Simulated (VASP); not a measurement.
# ZnSe (I-4m2) in VASP: further runs

Runs on ZnSe. Level: HSE06. Tasks: single point.

All numbers are computed with VASP 6.6.1; they aren't measurements. Logs are shortened: lines on timing, memory, paths and dates and some standing lists are left out, and cuts for length are marked.

## 1. The cell of the first run

The structure is tetragonal, space group I-4m2 (No. 119). The conventional cell has a = 4.006 Å, b = 4.006 Å, c = 5.808 Å, α = 90.00°, β = 90.00°, γ = 90.00°. Within 3.3 Å of Zn (site symmetry -4m2) lie 4 Se at 2.47 Å. Se (site symmetry -4m2) has 4 Zn at 2.47 Å within 3.3 Å.

## 2. Single point, HSE06 (uniaxial z strain +2.5%)

Contents of POSCAR:

```
ZnSe
1.0
    0.0000000000      2.8324246788      2.9040850232
    2.8324246788      0.0000000000      2.9040850232
    2.8324246788      2.8324246788      0.0000000000
Zn Se
1 1
Direct
    0.0000000000      0.0000000000      0.0000000000
    0.2500000000      0.2500000000      0.2500000000
```

Contents of INCAR.step1:

```
  PREC = Accurate
  ENCUT = 520
  EDIFF = 1E-5
  ISMEAR = 0
  SIGMA = 0.01
  LREAL = F
  LASPH = T
  NELM = 60
  ALGO = Normal
  ISIF = 2
  LWAVE = T
  LCHARG = F
  GGA = PE
  NBANDS = 16
  KPAR = 2
```

Contents of INCAR.step2:

```
  PREC = Accurate
  ENCUT = 520
  EDIFF = 1E-7
  ISMEAR = 0
  SIGMA = 0.01
  LREAL = F
  LASPH = T
  NELM = 60
  ALGO = Normal
  ISIF = 2
  LWAVE = F
  LCHARG = F
  GGA = PE
  LHFCALC = T
  HFSCREEN = 0.2079
  PRECFOCK = Normal
  ISTART = 1
  NBANDS = 16
  KPAR = 2
```

Contents of KPOINTS:

```
Automatic mesh
0
Gamma
  6 6 6
```

Potentials or basis: VASP PAW PBE potentials, release 64 (Zn, Se).

On the command line:

```sh
$ cat potpaw_PBE.64/Zn/POTCAR potpaw_PBE.64/Se/POTCAR > POTCAR
$ cp INCAR.step1 INCAR
$ mpirun -np 2 vasp_std > vasp.out
$ cp INCAR.step2 INCAR
$ mpirun -np 2 vasp_std > vasp.out
```

OUTCAR:

```text
PREC = Accurate
   ENCUT = 520
   EDIFF = 1E-7
   ISMEAR = 0
   LREAL = F
   LASPH = T
   NELM = 60
   ISIF = 2
   GGA = PE
   LHFCALC = T
   HFSCREEN = 0.2079
   PRECFOCK = Normal
   ISTART = 1

 ion  position               nearest neighbor table
   1  0.000  0.000  0.000-   2 2.47   2 2.47   2 2.47   2 2.47
   2  0.250  0.250  0.250-   1 2.47   1 2.47   1 2.47   1 2.47

  LATTYP: Found a body centered tetragonal cell.
 ALAT       =     4.0056533952
 C/A-ratio  =     1.4499931655

  Lattice vectors:

 A1 = (  -2.8324246788,   0.0000000000,   2.9040850232)
 A2 = (   2.8324246788,   0.0000000000,   2.9040850232)
 A3 = (   0.0000000000,   2.8324246788,  -2.9040850232)

Analysis of symmetry for initial positions (statically):
=====================================================================
 Subroutine PRICEL returns:
 Original cell was already a primitive cell.

 Routine SETGRP: Setting up the symmetry group for a
 body centered tetragonal supercell.

 Subroutine GETGRP returns: Found  8 space group operations
 (whereof  8 operations were pure point group operations)
 out of a pool of 16 trial point group operations.

The static configuration has the point symmetry D_2d.

Analysis of symmetry for dynamics (positions and initial velocities):
=====================================================================
 Subroutine PRICEL returns:
 Original cell was already a primitive cell.

 Routine SETGRP: Setting up the symmetry group for a
 body centered tetragonal supercell.

 Subroutine GETGRP returns: Found  8 space group operations
 (whereof  8 operations were pure point group operations)
 out of a pool of 16 trial point group operations.

The dynamic configuration has the point symmetry D_2d.

 Subroutine INISYM returns: Found  8 space group operations
 (whereof  8 operations are pure point group operations),
 and found     1 'primitive' translations

----------------------------------------------------------------------------------------

                                     Primitive cell

  volume of cell :      46.5968

  direct lattice vectors                    reciprocal lattice vectors
[... 84 lines left out ...]
   LASPH  =      T    aspherical Exc in radial PAW
   ENCUT  =  520.0 eV  38.22 Ry    6.18 a.u.   7.54  7.54  7.45*2*pi/ulx,y,z
   NELM   =     60;   NELMIN=  2; NELMDL=  0     # of ELM steps
   EDIFF  = 0.1E-06   stopping-criterion for ELM
   LREAL  =      F    real-space projection
   EDIFFG = 0.1E-05   stopping-criterion for IOM
   NSW    =      0    number of steps for IOM
   IBRION =     -1    ionic relax: 0-MD 1-quasi-New 2-CG
   NFREE  =      0    steps in history (QN), initial steepest desc. (CG)
   ISIF   =      2    stress and relaxation
   ISYM   =      3    0-nonsym 1-usesym 2-fastsym
   POTIM  = 0.5000    time-step for ionic-motion
   TEBEG  =    0.0;   TEEND  =   0.0 temperature during run
   PSTRESS=    0.0 pullay stress
   NELECT =      18.0000    total number of electrons
   NUPDOWN=      -1.0000    fix difference up-down
   EMIN   =  10.00;   EMAX   =-10.00  energy-range for DOS
   EFERMI =   0.00;   METHOD = LEGACY
   ISMEAR =     0;   SIGMA  =   0.01  broadening in eV -4-tet -1-fermi 0-gaus
   EFERMI_NEDOS =   21; number of points for ismear=-14 and -15
   IALGO  =     38    algorithm
   IMIX   =      1    mixing-type and parameters
     AMIX     =   0.40;   BMIX     =  1.00
     AMIX_MAG =   1.60;   BMIX_MAG =  1.00
  volume/ion in A,a.u.               =      23.30       157.23
  Fermi-wavevector in a.u.,A,eV,Ry     =   1.192286  2.253093 19.341294  1.421545
  Thomas-Fermi vector in A             =   2.328327
   LORBIT       =      0    0 simple, 1 ext, 2 COOP (PROOUT), +10 PAW based schemes
   GGA     = PE    functional components
   LHFCALC =     T    Hartree Fock is set to
   PRECFOCK=normal    Normal, Fast or Accurate (Low or Medium for compatibility)
   ENCUT4O =  -1.0   cutoff for four orbital integrals eV
   NKREDX  =     1    reduce k-point grid by
   NKREDY  =     1    reduce k-point grid by
   NKREDZ  =     1    reduce k-point grid by
   AEXX    =    0.2500 exact exchange contribution
   HFSCREEN=    0.2079 screening length (either q_TF or 0.3 A-1)
   HFSCREENC=   0.2079 screening length for correlation (either q_TF or 0.3 A-1)
   ENCUTFOCK=  -1.0 apply spherical cutoff to Coloumb kernel
   IVDW    =     0    specifies the selected vdW correction
   LEPSILON=     F    determine dielectric tensor
   LRPA    =     F    only Hartree local field effects (RPA)
 non-spin polarized calculation
 Gauss-broadening in eV      SIGMA  =   0.01
  energy-cutoff  :      520.00
  volume of cell :       46.60
 maximum number of plane-waves:      1291
  NGX = 24; NGY = 24; NGZ = 24

 number of electron      18.0000019 magnetization

 Free energy of the ion-electron system (eV)
  ---------------------------------------------------
  ext. energy  EPLUGINS =         0.00000000
  ---------------------------------------------------
  free energy    TOTEN  =        -7.42614612 eV

  energy without entropy =       -7.42614612  energy(sigma->0) =       -7.42614612

 E-fermi :   0.9165     XC(G=0):  -7.6528

 val. band max:        0.7997450418   @ k =   0.0000   0.0000   0.0000
 cond. band min:       3.0625032380   @ k =   0.0000   0.0000   0.0000
 fundamental gap:      2.2627581962
 Fermi energy:         0.9164835661

 k-point     1 :       0.0000    0.0000    0.0000
  band No.  band energies     occupation
      1     -13.4518      2.00000
      2      -7.3461      2.00000
      3      -7.3368      2.00000
      4      -7.3368      2.00000
      5      -7.0314      2.00000
      6      -7.0299      2.00000
[... 433 lines left out ...]
      3      -7.1660      2.00000
      4      -7.1281      2.00000
      5      -7.0011      2.00000
      6      -6.8242      2.00000
[... 8 lines left out ...]
     15      15.4911      0.00000
     16      16.4266      0.00000

 [... further k-points ...]
[... 5 lines left out ...]
  --------------------------------------------------------------------------------------
  -------------------------------------------------------------------------------------
  Total       -0.0092106     -0.0092106     -0.2919391      0.0000000      0.0000000      0.0000000
  in kB       -0.3166952     -0.3166952    -10.0379903      0.0000000      0.0000000      0.0000000
  external PRESSURE =      -3.5571269 kB  Pullay stress =       0.0000000 kB

 VOLUME and BASIS-vectors are now :
 -----------------------------------------------------------------------------
  energy-cutoff  :      520.00
  volume of cell :       46.60
      direct lattice vectors                 reciprocal lattice vectors
     0.000000000  2.832424679  2.904085023    -0.176527201  0.176527201  0.172171268
     2.832424679  0.000000000  2.904085023     0.176527201 -0.176527201  0.172171268
     2.832424679  2.832424679  0.000000000     0.176527201  0.176527201 -0.172171268

 POSITION                                       TOTAL-FORCE (eV/Angst)
 -----------------------------------------------------------------------------------
      0.00000      0.00000      0.00000        -0.000000     -0.000000     -0.000000
      1.41621      1.41621      1.45204         0.000000      0.000000      0.000000
 -----------------------------------------------------------------------------------
    total drift:                                0.000000      0.000000      0.000005

  FREE ENERGIE OF THE ION-ELECTRON SYSTEM (eV)
  ---------------------------------------------------
  free  energy   TOTEN  =        -7.4261461236 eV

  energy  without entropy=       -7.4261461236  energy(sigma->0) =       -7.42614612
```

OSZICAR.step1:

```text
N       E                     dE             d eps       ncg     rms          rms(c)
DAV:   1     0.887049632690E+02    0.88705E+02   -0.88993E+03   960   0.130E+03
DAV:   2    -0.590483517557E+00   -0.89295E+02   -0.83224E+02  1048   0.251E+02
DAV:   3    -0.626750696268E+01   -0.56770E+01   -0.56542E+01  1176   0.622E+01
DAV:   4    -0.631465784501E+01   -0.47151E-01   -0.47146E-01  1152   0.599E+00
DAV:   5    -0.631488113951E+01   -0.22329E-03   -0.22329E-03  1224   0.374E-01    0.455E+00
DAV:   6    -0.604204882699E+01    0.27283E+00   -0.53164E-01  1392   0.234E+01    0.349E+00
DAV:   7    -0.602336672421E+01    0.18682E-01   -0.15340E-01  1024   0.343E+00    0.149E+00
DAV:   8    -0.602323832241E+01    0.12840E-03   -0.42983E-03  1384   0.621E-01    0.443E-01
DAV:   9    -0.602349920119E+01   -0.26088E-03   -0.10645E-03  1072   0.248E-01    0.681E-02
DAV:  10    -0.602360066137E+01   -0.10146E-03   -0.15999E-04  1256   0.102E-01    0.175E-02
DAV:  11    -0.602360263110E+01   -0.19697E-05   -0.30554E-05  1104   0.516E-02
   1 F= -.60236026E+01 E0= -.60236026E+01  d E =-.848428E-78
```

Run time: 26 min. Hardware: 2 MPI ranks of AMD EPYC 9R45 (Zen 5), shared host; peak memory 0.27 GiB.

What came out:

```
Free energy            : -7.4261 eV
Pressure               : -0.4 GPa
Band gap on the k mesh : 2.26 eV
```

Stress tensor (GPa, compression positive):
```
-0.03  0.00  0.00
 0.00 -0.03  0.00
 0.00  0.00 -1.00
```

Levels at points of the mesh, in eV from the valence-band top:
```csv
k point,band 6,band 7,band 8,band 9,band 10,band 11,band 12,band 13
"(0.00, 0.00, 0.00)",-7.83,-0.10,0.00,0.00,2.26,6.91,6.91,6.92
"(0.50, 0.00, 0.00)",-7.66,-5.41,-0.99,-0.83,3.56,7.37,7.57,9.64
"(0.50, 0.50, 0.00)",-7.63,-5.15,-2.16,-2.16,3.95,4.62,11.78,12.62
"(0.50, 0.00, 0.50)",-7.60,-4.99,-2.32,-2.27,3.84,4.38,12.01,12.42
```

Caveat: the cell differs from its parent crystal (uniaxial z strain +2.5%); the PAW data sets were made with another functional, which shifts forces and pressure a little.

## 3. Single point, HSE06 (uniaxial x strain +2.5%)

Contents of POSCAR:

```
ZnSe
1.0
    0.0000000000      2.8324246788      2.8324246788
    2.9029520533      0.0000000000      2.8324246788
    2.9029520533      2.8324246788      0.0000000000
Zn Se
1 1
Direct
    0.0000000000      0.0000000000      0.0000000000
    0.2500000000      0.2500000000      0.2500000000
```

Contents of INCAR.step1:

```
SYSTEM = ZnSe
  ALGO = Normal
  EDIFF = 1E-5
  ENCUT = 520
  GGA = PE
  ISIF = 2
  ISMEAR = 0
  KPAR = 2
  LASPH = .True.
  LCHARG = .False.
  LREAL = .False.
  LWAVE = .True.
  NBANDS = 16
  NELM = 100
  PREC = Accurate
  SIGMA = 0.01
```

Contents of INCAR.step2:

```
SYSTEM = ZnSe
  ALGO = Normal
  EDIFF = 1E-7
  ENCUT = 520
  GGA = PE
  HFSCREEN = 0.2079
  ISIF = 2
  ISMEAR = 0
  ISTART = 1
  KPAR = 2
  LASPH = .True.
  LCHARG = .False.
  LHFCALC = .True.
  LREAL = .False.
  LWAVE = .False.
  NBANDS = 16
  NELM = 100
  PREC = Accurate
  PRECFOCK = Normal
  SIGMA = 0.01
```

Contents of KPOINTS:

```
k-points
0
Gamma
  6 6 6
  0 0 0
```

Potentials or basis: VASP PAW PBE potentials, release 64 (Zn, Se).

On the command line:

```sh
$ cat potpaw_PBE.64/Zn/POTCAR potpaw_PBE.64/Se/POTCAR > POTCAR
$ cp INCAR.step1 INCAR
$ mpirun -np 2 vasp_std > vasp.out
$ cp INCAR.step2 INCAR
$ mpirun -np 2 vasp_std > vasp.out
```

Run time: 35 min. Hardware: 2 MPI ranks of AMD EPYC 9R45 (Zen 5), shared host; peak memory 0.27 GiB.

Results (log left out):

```yaml
Free_energy: -7.4263 eV
Pressure: -0.3 GPa
Band_gap_on_the_k_mesh: 2.27 eV
```

Stress tensor (GPa, compression positive):
```
-0.96  0.00  0.00
 0.00  0.00  0.00
 0.00  0.00  0.00
```

Levels at points of the mesh, in eV from the valence-band top:
```csv
k point,band 6,band 7,band 8,band 9,band 10,band 11,band 12,band 13
"(0.00, 0.00, 0.00)",-7.83,-0.10,0.00,0.00,2.26,6.92,6.92,6.92
"(0.50, 0.00, 0.00)",-7.66,-5.41,-0.99,-0.83,3.56,7.37,7.57,9.64
"(0.50, 0.50, 0.00)",-7.60,-4.99,-2.32,-2.28,3.84,4.38,12.02,12.43
"(0.00, 0.50, 0.50)",-7.63,-5.15,-2.16,-2.16,3.95,4.62,11.79,12.62
```

Caveat: the cell differs from its parent crystal (uniaxial x strain +2.5%); the PAW data sets were made with another functional, which shifts forces and pressure a little.
